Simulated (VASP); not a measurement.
# LiH (Fm-3m) in VASP: notebook, part 2 of 2

VASP 6.6.1. Earlier steps stand in the parts before.

### Step 4. Single point, LDA

INCAR

```
SYSTEM = LiH
PREC     = Accurate       ! precision mode
ENCUT    = 750            ! plane-wave cutoff, eV
EDIFF    = 1E-6           ! SCF threshold, eV
ISMEAR   = 0              ! smearing method
SIGMA    = 0.02           ! smearing width, eV
LREAL    = .FALSE.        ! projectors in reciprocal space
LASPH    = .TRUE.         ! aspherical terms in the spheres
NELM     = 120            ! most SCF steps
ALGO     = Normal         ! electronic algorithm
ISIF     = 2              ! what is computed and relaxed
LWAVE    = .FALSE.        ! write WAVECAR
LCHARG   = .FALSE.        ! write CHGCAR
GGA      = CA             ! functional
NBANDS   = 9              ! bands
GGA_COMPAT= .FALSE.
```

KPOINTS

```
regular mesh
0
G
  10 10 10
  0 0 0
```

POSCAR

```
LiH
1.0
    0.0000000000      1.9552887158      1.9552887158
    1.9552887158      0.0000000000      1.9552887158
    1.9552887158      1.9552887158      0.0000000000
Li H
1 1
Direct
    0.0000000000      0.0000000000      0.0000000000
    0.5000000000      0.5000000000      0.5000000000
```

Potentials or basis: VASP PAW LDA potentials, release 64 (Li_sv, H).

Started as:

```console
cat potpaw_LDA.64/Li_sv/POTCAR potpaw_LDA.64/H/POTCAR > POTCAR
mpirun -np 1 vasp_std > vasp.out
```

OUTCAR:

```text
SYSTEM = LiH
   PREC = Accurate
   ENCUT = 750
   EDIFF = 1E-6
   ISMEAR = 0
   LREAL = .FALSE.
   LASPH = .TRUE.
   NELM = 120
   ISIF = 2
   GGA = CA

 ion  position               nearest neighbor table
   1  0.000  0.000  0.000-
   2  0.500  0.500  0.500-

  LATTYP: Found a face centered cubic cell.
 ALAT       =     3.9105774316

  Lattice vectors:

 A1 = (   0.0000000000,   1.9552887158,   1.9552887158)
 A2 = (   1.9552887158,   0.0000000000,   1.9552887158)
 A3 = (   1.9552887158,   1.9552887158,   0.0000000000)

Analysis of symmetry for initial positions (statically):
=====================================================================
 Subroutine PRICEL returns:
 Original cell was already a primitive cell.

 Routine SETGRP: Setting up the symmetry group for a
 face centered cubic supercell.

 Subroutine GETGRP returns: Found 48 space group operations
 (whereof 48 operations were pure point group operations)
 out of a pool of 48 trial point group operations.

The static configuration has the point symmetry O_h .
[... 166 lines left out ...]
 fundamental gap:      2.5360574072
 Fermi energy:         0.8029316254

 k-point     1 :       0.0000    0.0000    0.0000
  band No.  band energies     occupation
      1     -42.8354      2.00000
      2      -5.2708      2.00000
      3      17.6755      0.00000
      4      18.7343      0.00000
      5      18.7343      0.00000
      6      18.7343      0.00000
      7      23.7153      0.00000
      8      23.7153      0.00000
      9      23.7153      0.00000
[... 265 lines left out ...]
 k-point    24 :       0.4000    0.3000    0.0000
  band No.  band energies     occupation
      1     -42.7626      2.00000
      2      -2.0413      2.00000
      3       7.2535      0.00000
      4      11.0133      0.00000
      5      12.3575      0.00000
      6      17.1172      0.00000
      7      18.6834      0.00000
      8      31.3327      0.00000
      9      31.5921      0.00000

 [... further k-points ...]

------------------------ aborting loop because EDIFF is reached ----------------------------------------

  FORCE on cell =-STRESS in cart. coord.  units (eV):
  Direction    XX          YY          ZZ          XY          YZ          ZX
  --------------------------------------------------------------------------------------
  -------------------------------------------------------------------------------------
  Total       -0.0204217     -0.0204217     -0.0204217      0.0000000      0.0000000     -0.0000000
  in kB       -2.1884641     -2.1884641     -2.1884641      0.0000000      0.0000000     -0.0000000
  external PRESSURE =      -2.1884641 kB  Pullay stress =       0.0000000 kB

 VOLUME and BASIS-vectors are now :
 -----------------------------------------------------------------------------
  energy-cutoff  :      750.00
  volume of cell :       14.95
      direct lattice vectors                 reciprocal lattice vectors
     0.000000000  1.955288716  1.955288716    -0.255716711  0.255716711  0.255716711
     1.955288716  0.000000000  1.955288716     0.255716711 -0.255716711  0.255716711
     1.955288716  1.955288716  0.000000000     0.255716711  0.255716711 -0.255716711

 POSITION                                       TOTAL-FORCE (eV/Angst)
 -----------------------------------------------------------------------------------
      0.00000      0.00000      0.00000         0.000000      0.000000      0.000000
      1.95529      1.95529      1.95529        -0.000000     -0.000000     -0.000000
 -----------------------------------------------------------------------------------
    total drift:                                0.000000      0.000000      0.000000

  FREE ENERGIE OF THE ION-ELECTRON SYSTEM (eV)
  ---------------------------------------------------
  free  energy   TOTEN  =        -6.4962298582 eV

  energy  without entropy=       -6.4962298582  energy(sigma->0) =       -6.49622986
```

OSZICAR:

```text
N       E                     dE             d eps       ncg     rms          rms(c)
DAV:   1    -0.177873306902E+01   -0.17787E+01   -0.17721E+03   846   0.525E+02
DAV:   2    -0.666866761092E+01   -0.48899E+01   -0.48647E+01  1185   0.609E+01
DAV:   3    -0.675480488506E+01   -0.86137E-01   -0.86097E-01  1084   0.659E+00
DAV:   4    -0.675511813883E+01   -0.31325E-03   -0.31321E-03  1129   0.357E-01
DAV:   5    -0.675511910774E+01   -0.96891E-06   -0.96889E-06  1087   0.167E-02    0.286E+00
DAV:   6    -0.656153112201E+01    0.19359E+00   -0.16509E-01   955   0.121E+00    0.141E+00
DAV:   7    -0.649551455125E+01    0.66017E-01   -0.20072E-01  1043   0.147E+00    0.204E-01
DAV:   8    -0.649629602023E+01   -0.78147E-03   -0.35886E-03   969   0.435E-01    0.470E-02
DAV:   9    -0.649622997922E+01    0.66041E-04   -0.22079E-04  1090   0.615E-02    0.531E-03
DAV:  10    -0.649622985821E+01    0.12101E-06   -0.55371E-06  1025   0.189E-02
   1 F= -.64962299E+01 E0= -.64962299E+01  d E =-.738258E-60
```

Run time: 12 s. Hardware: 1 thread of Intel Xeon 8481C, shared host; peak memory 0.13 GiB.

Results:

| Quantity | Value |
| --- | --- |
| Free energy | -6.4962 eV |
| Pressure | -0.2 GPa |
| Band gap on the k mesh | 2.54 eV |

Levels at points of the mesh, in eV from the valence-band top:
```csv
k point,band 1,band 2,band 3,band 4,band 5
"(0.00, 0.00, 0.00)",-43.41,-5.85,17.10,18.16,18.16
"(0.50, 0.00, 0.00)",-43.34,-2.99,4.81,14.18,16.64
"(0.50, 0.50, 0.00)",-43.32,0.00,2.54,10.75,10.75
```

A k mesh can miss the band edges. As with any semilocal functional, this LDA gap is likely too small.
